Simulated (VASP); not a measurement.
# MgSe (F-43m) in VASP: G0W0 quasiparticle levels with LDA

Aim: the G0W0 quasiparticle levels of MgSe with LDA.

Everything below comes from runs of VASP 6.6.1. Logs are shortened: lines on timing, memory, paths and dates and some standing lists are left out, and cuts for length are marked.

### 1 The cell of the first run

Symmetry: F-43m, No. 216, cubic system. The conventional cell has a = 5.947 Å, b = 5.947 Å, c = 5.947 Å, α = 90.00°, β = 90.00°, γ = 90.00°. Mg (site symmetry -43m) has 4 Se at 2.58 Å within 3.4 Å. Se (site symmetry -43m) has 4 Mg at 2.58 Å within 3.4 Å.

### 2 G0W0 quasiparticle levels, LDA

POSCAR

```
MgSe
1.0
    0.0000000000      2.9735406500      2.9735406500
    2.9735406500      0.0000000000      2.9735406500
    2.9735406500      2.9735406500      0.0000000000
Mg Se
1 1
Direct
    0.0000000000      0.0000000000      0.0000000000
    0.2500000000      0.2500000000      0.2500000000
```

INCAR.step1

```
SYSTEM = MgSe
PREC = Accurate
ENCUT = 500
EDIFF = 1E-8
ISMEAR = 0
SIGMA = 0.01
LREAL = .False.
LASPH = .True.
NELM = 100
ALGO = Normal
LWAVE = .True.
LCHARG = .False.
```

INCAR.step2

```
SYSTEM = MgSe
PREC = Accurate
ENCUT = 500
EDIFF = 1E-8
ISMEAR = 0
SIGMA = 0.01
LREAL = .False.
LASPH = .True.
NELM = 1
ALGO = Exact
LWAVE = .True.
LCHARG = .False.
NBANDS = 124
LOPTICS = .True.
ISTART = 1
```

INCAR.step3

```
SYSTEM = MgSe
PREC = Accurate
ENCUT = 500
EDIFF = 1E-8
ISMEAR = 0
SIGMA = 0.01
LREAL = .False.
LASPH = .True.
ALGO = EVGW0
LWAVE = .False.
LCHARG = .False.
NELMGW = 1
NBANDS = 124
ENCUTGW = 150.0
NOMEGA = 96
PRECFOCK = Fast
ISTART = 1
NBANDSGW = 12
OMEGAMAX = 20
```

KPOINTS

```
Automatic mesh
0
Gamma
  4 4 4
  0 0 0
```

Potentials or basis: VASP PAW LDA potentials, release 64 (Mg_GW, Se_GW).

Run with:

```console
> cat potpaw_LDA.64/Mg_GW/POTCAR potpaw_LDA.64/Se_GW/POTCAR > POTCAR
> cp INCAR.step1 INCAR
> mpirun -np 1 vasp_std > vasp.out
> cp INCAR.step2 INCAR
> mpirun -np 1 vasp_std > vasp.out
> cp INCAR.step3 INCAR
> mpirun -np 1 vasp_std > vasp.out
```

OUTCAR:

```text
SYSTEM = MgSe
   PREC = Accurate
   ENCUT = 500
   EDIFF = 1E-8
   ISMEAR = 0
   LREAL = .False.
   LASPH = .True.
   NELMGW = 1
   ENCUTGW = 150.0
   PRECFOCK = Fast
   ISTART = 1

 ion  position               nearest neighbor table
   1  0.000  0.000  0.000-   2 2.58   2 2.58   2 2.58   2 2.58
   2  0.250  0.250  0.250-   1 2.58   1 2.58   1 2.58   1 2.58

  LATTYP: Found a face centered cubic cell.
 ALAT       =     5.9470813000

  Lattice vectors:

 A1 = (   0.0000000000,   2.9735406500,   2.9735406500)
 A2 = (   2.9735406500,   0.0000000000,   2.9735406500)
 A3 = (   2.9735406500,   2.9735406500,   0.0000000000)

Analysis of symmetry for initial positions (statically):
=====================================================================
 Subroutine PRICEL returns:
 Original cell was already a primitive cell.

 Routine SETGRP: Setting up the symmetry group for a
 face centered cubic supercell.

 Subroutine GETGRP returns: Found 24 space group operations
 (whereof 24 operations were pure point group operations)
 out of a pool of 48 trial point group operations.

The static configuration has the point symmetry T_d .

Analysis of symmetry for dynamics (positions and initial velocities):
=====================================================================
 Subroutine PRICEL returns:
 Original cell was already a primitive cell.

 Routine SETGRP: Setting up the symmetry group for a
 face centered cubic supercell.

 Subroutine GETGRP returns: Found 24 space group operations
 (whereof 24 operations were pure point group operations)
 out of a pool of 48 trial point group operations.

The dynamic configuration has the point symmetry T_d .

 Subroutine INISYM returns: Found 24 space group operations
 (whereof 24 operations are pure point group operations),
 and found     1 'primitive' translations

----------------------------------------------------------------------------------------

                                     Primitive cell

  volume of cell :      52.5838

  direct lattice vectors                    reciprocal lattice vectors
     0.000000000  2.973540650  2.973540650    -0.168149711  0.168149711  0.168149711
     2.973540650  0.000000000  2.973540650     0.168149711 -0.168149711  0.168149711
     2.973540650  2.973540650  0.000000000     0.168149711  0.168149711 -0.168149711

  length of vectors
     4.205221515  4.205221515  4.205221515     0.291243842  0.291243842  0.291243842

  position of ions in fractional coordinates (direct lattice)
     0.000000000  0.000000000  0.000000000
     0.250000000  0.250000000  0.250000000

  ion indices of the primitive-cell ions
   primitive index   ion index
                 1           1
                 2           2

----------------------------------------------------------------------------------------

 KPOINTS: Automatic mesh

Automatic generation of k-mesh.
 Grid dimensions read from file:
 generate k-points for:    4    4    4

 Generating k-lattice:

  Cartesian coordinates                     Fractional coordinates (reciprocal lattice)
    -0.042037428  0.042037428  0.042037428     0.250000000  0.000000000  0.000000000
     0.042037428 -0.042037428  0.042037428     0.000000000  0.250000000  0.000000000
     0.042037428  0.042037428 -0.042037428     0.000000000  0.000000000  0.250000000

  Length of vectors
     0.072810961  0.072810961  0.072810961

  Shift w.r.t. Gamma in fractional coordinates (k-lattice)
     0.000000000  0.000000000  0.000000000

 Subroutine IBZKPT returns following result:
 ===========================================

 Found      8 irreducible k-points:

 Following reciprocal coordinates:
            Coordinates               Weight
  0.000000  0.000000  0.000000      1.000000
  0.250000  0.000000  0.000000      8.000000
  0.500000  0.000000  0.000000      4.000000
  0.250000  0.250000  0.000000      6.000000
  0.500000  0.250000  0.000000     24.000000
 -0.250000  0.250000  0.000000     12.000000
  0.500000  0.500000  0.000000      3.000000
 -0.250000  0.500000  0.250000      6.000000
   k-points           NKPTS =      8   k-points in BZ     NKDIM =     64   number of bands    NBANDS=    124
   number of dos      NEDOS =    301   number of ions     NIONS =      2
   total plane-waves  NPLWV =  32768
   dimension x,y,z NGX =    32 NGY =   32 NGZ =   32
   dimension x,y,z NGXF=    64 NGYF=   64 NGZF=   64
   ions per type =               1   1
   NGX,Y,Z   is equivalent  to a cutoff of  12.65, 12.65, 12.65 a.u.
   NGXF,Y,Z  is equivalent  to a cutoff of  25.30, 25.30, 25.30 a.u.
 SYSTEM =  MgSe
   PREC   = accura    normal or accurate (medium, high low for compatibility)
   ISTART =      1    job   : 0-new  1-cont  2-samecut
   ICHARG =      0    charge: 1-file 2-atom 10-const
   ISPIN  =      1    spin polarized calculation?
   LNONCOLLINEAR =      F non collinear calculations
   LSORBIT =      F    spin-orbit coupling
   LASPH  =      T    aspherical Exc in radial PAW
   ENCUT  =  500.0 eV  36.75 Ry    6.06 a.u.   7.67  7.67  7.67*2*pi/ulx,y,z
   NELM   =     60;   NELMIN=  2; NELMDL=  0     # of ELM steps
   EDIFF  = 0.1E-07   stopping-criterion for ELM
   LREAL  =      F    real-space projection
   EDIFFG = 0.1E-06   stopping-criterion for IOM
   NSW    =      0    number of steps for IOM
   IBRION =     -1    ionic relax: 0-MD 1-quasi-New 2-CG
   NFREE  =      0    steps in history (QN), initial steepest desc. (CG)
   ISIF   =      0    stress and relaxation
   ISYM   =      3    0-nonsym 1-usesym 2-fastsym
   POTIM  = 0.5000    time-step for ionic-motion
   TEBEG  =    0.0;   TEEND  =   0.0 temperature during run
   PSTRESS=    0.0 pullay stress
   NELECT =       8.0000    total number of electrons
   NUPDOWN=      -1.0000    fix difference up-down
   EMIN   =  10.00;   EMAX   =-10.00  energy-range for DOS
   EFERMI =   0.00;   METHOD = LEGACY
   ISMEAR =     0;   SIGMA  =   0.01  broadening in eV -4-tet -1-fermi 0-gaus
   EFERMI_NEDOS =   21; number of points for ismear=-14 and -15
   IALGO  =     38    algorithm
   IMIX   =      4    mixing-type and parameters
     AMIX     =   0.40;   BMIX     =  1.00
     AMIX_MAG =   1.60;   BMIX_MAG =  1.00
  volume/ion in A,a.u.               =      26.29       177.43
  Fermi-wavevector in a.u.,A,eV,Ry     =   0.873952  1.651530 10.392024  0.763792
  Thomas-Fermi vector in A             =   1.993415
   LORBIT       =      0    0 simple, 1 ext, 2 COOP (PROOUT), +10 PAW based schemes
   GGA     = CA    functional components
   LHFCALC =     T    Hartree Fock is set to
   PRECFOCK=fast      Normal, Fast or Accurate (Low or Medium for compatibility)
   ENCUT4O =  -1.0   cutoff for four orbital integrals eV
   NKREDX  =     1    reduce k-point grid by
   NKREDY  =     1    reduce k-point grid by
   NKREDZ  =     1    reduce k-point grid by
   AEXX    =    1.0000 exact exchange contribution
   HFSCREEN=    0.0000 screening length (either q_TF or 0.3 A-1)
   HFSCREENC=   0.0000 screening length for correlation (either q_TF or 0.3 A-1)
   ENCUTFOCK=  -1.0 apply spherical cutoff to Coloumb kernel
   IVDW    =     0    specifies the selected vdW correction
   LEPSILON=     F    determine dielectric tensor
   LRPA    =     F    only Hartree local field effects (RPA)
   LRPAFORCE           =     F    calculate RPA forces
   ENCUTGW             = 150.0    cutoff for response function in eV
   ENCUTGWSOFT         = 120.0    soft cutoff for Coulomb kernel in GW response function in eV
   ENCUTLF             =  -1.0    cutoff for local field effects
   NELMGW              =     1    number of iterations in solving QP/BSE equation
   NELMHF              =     1    number of iterations in the inner HF iteration
   NKREDLFX            =     1    NKREDLFY  =   1   NKREDLFZ  =   1
 non-spin polarized calculation
 Gauss-broadening in eV      SIGMA  =   0.01
  energy-cutoff  :      500.00
  volume of cell :       52.58
 maximum number of plane-waves:      1363
 NGX is ok and might be reduce to    32
  NGX = 18; NGY = 18; NGZ = 18
   NGX = 15   NGY = 15   NGZ = 15
 maximum number of plane-waves:       229
 NGX is ok and might be reduce to    18

 QP shifts <psi_nk| G(iteration)W_0 |psi_nk>: iteration 1
 for sc-GW calculations column KS-energies equals QP-energies in previous step
 and V_xc(KS)=  KS-energies - (<T + V_ion + V_H > + <T+V_H+V_ion>^1  + <V_x>^1)

 k-point   1 :       0.0000    0.0000    0.0000
  band No.  KS-energies  QP-energies   sigma(KS)   V_xc(KS)     V^pw_x(r,r')   Z            occupation Imag(sigma)

      1     -11.0581     -11.7038     -13.3987     -12.4415     -19.6599       0.6746       2.0000       1.2195
      2       0.5847      -0.2502     -13.1062     -12.0085     -14.6810       0.7606       2.0000       0.0391
      3       0.5847      -0.2502     -13.1062     -12.0085     -14.6810       0.7606       2.0000       0.0391
      4       0.5847      -0.2502     -13.1062     -12.0085     -14.6810       0.7606       2.0000       0.0391
      5       2.9648       3.7263      -7.4744      -8.4391      -4.2242       0.7895       0.0000      -0.0546
      6       7.5536       8.3282      -7.4145      -8.4244      -3.4397       0.7669       0.0000      -0.0809
      7       7.5536       8.3282      -7.4145      -8.4244      -3.4397       0.7669       0.0000      -0.0809
      8       7.5536       8.3282      -7.4145      -8.4244      -3.4397       0.7669       0.0000      -0.0809
      9      10.8139      11.5102      -7.7746      -8.7011      -3.3317       0.7515       0.0000      -0.1472
     10      10.8139      11.5102      -7.7746      -8.7011      -3.3317       0.7515       0.0000      -0.1472
     11      11.9322      12.5124      -6.3918      -7.1716      -1.5443       0.7441       0.0000      -0.2602
     12      12.9059      13.2901      -6.5406      -7.0619      -1.5581       0.7369       0.0000      -0.3531

 k-point   2 :       0.2500    0.0000    0.0000
  band No.  KS-energies  QP-energies   sigma(KS)   V_xc(KS)     V^pw_x(r,r')   Z            occupation Imag(sigma)
[... 97 lines left out ...]
      1     -10.3078     -10.7718     -13.7965     -13.1046     -19.9419       0.6705       2.0000       1.0884
      2      -1.9439      -2.8427     -11.6245     -10.3893     -13.8775       0.7277       2.0000       0.0771
      3      -1.3327      -2.2832     -11.8290     -10.5433     -13.8720       0.7393       2.0000       0.0635
      4      -0.8470      -1.7523     -11.8653     -10.6557     -13.7017       0.7485       2.0000       0.0535
      5       5.6346       6.1604      -7.4400      -8.1170      -3.8696       0.7768       0.0000      -0.0682
      6       7.5579       8.4925      -8.5570      -9.7923      -4.5285       0.7566       0.0000      -0.0872
      7       7.9245       8.6457      -7.0718      -8.0247      -2.8365       0.7567       0.0000      -0.1012
      8       8.1239       8.7421      -7.5172      -8.3214      -3.5919       0.7688       0.0000      -0.0840
      9      11.8439      12.5243      -7.9417      -8.8982      -2.6727       0.7114       0.0000      -0.3268
     10      13.2181      13.7463      -7.7602      -8.4779      -2.5457       0.7359       0.0000      -0.4258
     11      14.0064      14.8055      -8.9505     -10.0238      -3.7552       0.7446       0.0000      -0.4140
     12      14.6755      15.4963      -8.4076      -9.4755      -3.2249       0.7686       0.0000      -0.5277
```

Run time: 93 s. Hardware: 1 thread of Intel Xeon 6975P-C (Granite Rapids), shared host; peak memory 0.58 GiB.

Results:

- Quasiparticle gap: 3.98 eV
- Least direct quasiparticle gap: 3.98 eV
- Band gap of the starting levels on the mesh: 2.38 eV
- Least direct gap of the starting levels on the mesh: 2.38 eV

Caveat: the k points lie up to 0.46 Å⁻¹ apart; bands, screening cutoff and mesh are small and nothing is extrapolated, so the quasiparticle values aren't converged.
